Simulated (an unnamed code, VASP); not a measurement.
# One calculation of TiH5, two programs

Contents of INCAR:

```
SYSTEM = TiH5
PREC = Accurate ; ENCUT = 500
EDIFF = 1E-7 ; ISMEAR = 0
SIGMA = 0.1 ; LREAL = .FALSE.
LASPH = .TRUE. ; NELM = 120
ALGO = Normal ; ISIF = 3
LWAVE = .FALSE. ; LCHARG = .FALSE.
GGA = PE ; IBRION = 2
NSW = 100 ; EDIFFG = -0.01
GGA_COMPAT = .FALSE. ; NELMIN = 4
```

File KPOINTS:

```
regular mesh
0
G
  14 14 14
  0 0 0
```

The input POSCAR:

```
TiH5
1.0
    0.0000000000      2.4297988358      2.4297988358
    2.4297988358      0.0000000000      2.4297988358
    2.4297988358      2.4297988358      0.0000000000
Ti H
1 5
Direct
    0.0000000000      0.0000000000      0.0000000000
    0.2500000000      0.2500000000      0.2500000000
    0.6267407700      0.6267407700      0.6267407700
    0.1197776900      0.6267407700      0.6267407700
    0.6267407700      0.1197776900      0.6267407700
    0.6267407700      0.6267407700      0.1197776900
```

Input for the unnamed code:

```yaml
crystal:
  lattice:
    - [0.0, 2.4297988358, 2.4297988358]
    - [2.4297988358, 0.0, 2.4297988358]
    - [2.4297988358, 2.4297988358, 0.0]
  atoms:
    - { symbol: Ti, position: [0.0, 0.0, 0.0] }
    - { symbol: H, position: [0.25, 0.25, 0.25] }
    - { symbol: H, position: [0.62674077, 0.62674077, 0.62674077] }
    - { symbol: H, position: [0.11977769, 0.62674077, 0.62674077] }
    - { symbol: H, position: [0.62674077, 0.11977769, 0.62674077] }
    - { symbol: H, position: [0.62674077, 0.62674077, 0.11977769] }
basis:
  ecutwfc: 420
kpoints:
  mp_grid: { grid: [14, 14, 14] }
hamiltonian:
  xc: pbe
scf:
  occupations: { method: gaussian, width: 0.1 }
output:
  forces: true
  stress: true
  eigenvalues: true
relax:
  adjacent_minimum: "off"
  f_tol: 0.01
  max_steps: 80
  cell: { stress_tol: 0.05 }
```

Change from the starting cell: species swapped into the ZrCu5 type (F-43m, No. 216).

Alike in both runs: task relaxation of cell and atoms; functional PBE; k mesh 14 × 14 × 14; occupations gaussian, width 0.1 eV; no spin polarisation.

|  | VASP | unnamed code |
| --- | --- | --- |
| version | VASP 6.6.1 | unnamed code |
| potentials or method | VASP PAW PBE potentials, release 64 (Ti_sv, H) | scalar-relativistic, plane waves, PAW |
| plane-wave cutoff (eV) | 500 | 420 |
| valence electrons in the cell | 17 | 17 |

```tsv
	VASP	unnamed code	unnamed code less VASP
gap on the k mesh at the Fermi level, each at its own relaxed structure (eV)	none	none	-
relaxed volume (Å³/atom)	4.76	4.77	+0.012
relaxed length of the cell vector where the two differ most in proportion (Å)	3.431	3.434	+0.0030
```

A gap of «none» marks a metal or a gap that the smearing closes.

Cost of the runs:

|  | unnamed code | VASP |
| --- | --- | --- |
| wall time | 13 s | not given |
| run on | 1 thread | 1 core |
| processor | Intel Xeon Platinum 8488C (Sapphire Rapids) | Intel Xeon Platinum 8375C (Ice Lake) |
| launch command | `dft run input.yaml --threads 1 --pin off --max-ram 2560MiB --backend cpu --events-out ev --progress --plain --runs-dir out` | `mpirun -np 1 vasp_std > vasp.out` |

Each time is that of a single run on a host shared with other jobs, which can slow it. The unnamed code's time covers its whole relaxation, of 4 steps. The unnamed code was a development build. These times show the scale of the cost.
